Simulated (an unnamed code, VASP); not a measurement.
K3Zn2 in VASP and in the unnamed code

INCAR

```
ALGO     = Normal         # electronic algorithm
EDIFF    = 1E-6           # SCF threshold, eV
ENCUT    = 520            # plane-wave cutoff, eV
GGA      = PE             # functional
ISIF     = 2              # what is computed and relaxed
ISMEAR   = 0              # smearing method
LASPH    = T              # aspherical terms in the spheres
LCHARG   = F              # write CHGCAR
LREAL    = F              # projectors in reciprocal space
LWAVE    = F              # write WAVECAR
NBANDS   = 34             # bands
NELM     = 80             # most SCF steps
PREC     = Accurate       # precision mode
SIGMA    = 0.1            # smearing width, eV
```

File KPOINTS:

```
k-points
0
Gamma
  6 6 4
```

The input POSCAR:

```
K3Zn2
1.0
    5.6245610900      0.0000000000      0.0000000000
   -2.8122805500      4.8710127900      0.0000000000
    0.0000000000      0.0000000000      5.1015273500
K Zn
3 2
Direct
    0.5000000000      0.0000000000      0.5000000000
    0.0000000000      0.5000000000      0.5000000000
    0.5000000000      0.5000000000      0.5000000000
    0.0000000000      0.0000000000      0.6989710500
    0.0000000000      0.0000000000      0.3010289500
```

Input for the unnamed code:

```yaml
crystal:
  lattice:
    - [5.62456109, 0.0, 0.0]
    - [-2.81228055, 4.87101279, 0.0]
    - [0.0, 0.0, 5.10152735]
  atoms:
    - { symbol: K, position: [0.5, 0.0, 0.5] }
    - { symbol: K, position: [0.0, 0.5, 0.5] }
    - { symbol: K, position: [0.5, 0.5, 0.5] }
    - { symbol: Zn, position: [0.0, 0.0, 0.69897105] }
    - { symbol: Zn, position: [0.0, 0.0, 0.30102895] }
basis:
  ecutwfc: 420
kpoints:
  mp_grid: { grid: [6, 6, 4] }
hamiltonian:
  xc: pbe
scf:
  occupations: { method: gaussian, width: 0.1 }
  lower_state_search: "off"
output:
  forces: true
  stress: true
  eigenvalues: true
```

Alike in both runs: task single point; functional PBE; k mesh 6 × 6 × 4; occupations gaussian, width 0.1 eV; no spin polarisation.

```csv
,VASP,unnamed code
version,VASP 6.6.1,unnamed code
potentials or method,"VASP PAW PBE potentials, release 64 (K_sv, Zn)","scalar-relativistic, plane waves, PAW"
plane-wave cutoff (eV),520,420
valence electrons in the cell,51,51
```

|  | VASP | unnamed code | unnamed code less VASP |
| --- | --- | --- | --- |
| gap on the k mesh at the Fermi level (eV) | none | none | - |
| pressure (GPa) | 16.4 | 16.1 | -0.33 |
| traceless stress, the component that is largest in VASP (GPa) | -6.84 | -6.84 | 0.000 |
| rms of the force components (eV/Å) | 2.225 | 2.173 | -0.0527 |

Atom by atom the forces differ by 0.053 eV/Å (rms over components). A gap of «none» marks a metal or a gap that the smearing closes.

Cost of the runs:

- unnamed code: 4.7 s of wall time on 1 thread of an Intel Xeon at 2.7 GHz, started by `dft run input.yaml --threads 1 --pin off --max-ram 2560MiB --backend cpu --events-out ev --progress --plain --runs-dir out`.

Each run was timed once on a host shared with other jobs, which can slow it. A run may also have computed things that aren't shown. The unnamed code was a development build. These times show the scale of the cost.
